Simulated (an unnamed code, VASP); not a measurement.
Be2N: VASP beside the unnamed code

```xyz
3
Lattice="1.3297 0.7677 4.1069 -1.3297 0.7677 4.1069 0.0000 -1.5354 4.1069" Properties=species:S:1:pos:R:3 pbc="T T T"
Be    0.0000    0.0000    9.0093
Be    0.0000    0.0000    3.3115
N     0.0000    0.0000    0.0000
```

Alike in both runs: task relaxation of cell and atoms; functional PBE; k mesh 24 × 24 × 24; occupations gaussian, width 0.1 eV; no spin polarisation.

|  | VASP | unnamed code |
| --- | --- | --- |
| version | VASP 6.6.1 | unnamed code |
| potentials or method | VASP PAW PBE potentials, release 64 (Be, N) | scalar-relativistic, plane waves, PAW |
| plane-wave cutoff (eV) | 600 | 420 |
| valence electrons in the cell | 9 | 9 |

The unnamed code gave:

```
gap on the k mesh at the Fermi level, each at its own relaxed structure (eV)  : none
relaxed volume (Å³/atom)                                                      : 8.31
relaxed length of the cell vector where the two differ most in proportion (Å) : 4.349
```

**Question.** What did VASP give for the same quantities?

**Answer.** gap on the k mesh at the Fermi level, each at its own relaxed structure (eV): none; relaxed volume (Å³/atom): 8.29; relaxed length of the cell vector where the two differ most in proportion (Å): 4.337.

A gap of «none» marks a metal or a gap that the smearing closes.

Time and hardware:

- unnamed code: 101 s of wall time on 1 thread of an Intel Xeon 6975P-C (Granite Rapids), started by `dft run input.yaml --threads 1 --pin off --max-ram 2048MiB --backend cpu --events-out ev --progress --plain --runs-dir out`.

Each run was timed once on a host shared with other jobs, which can slow it. The unnamed code's time covers its whole relaxation, of 8 steps. The unnamed code was a development build. These times show the scale of the cost.
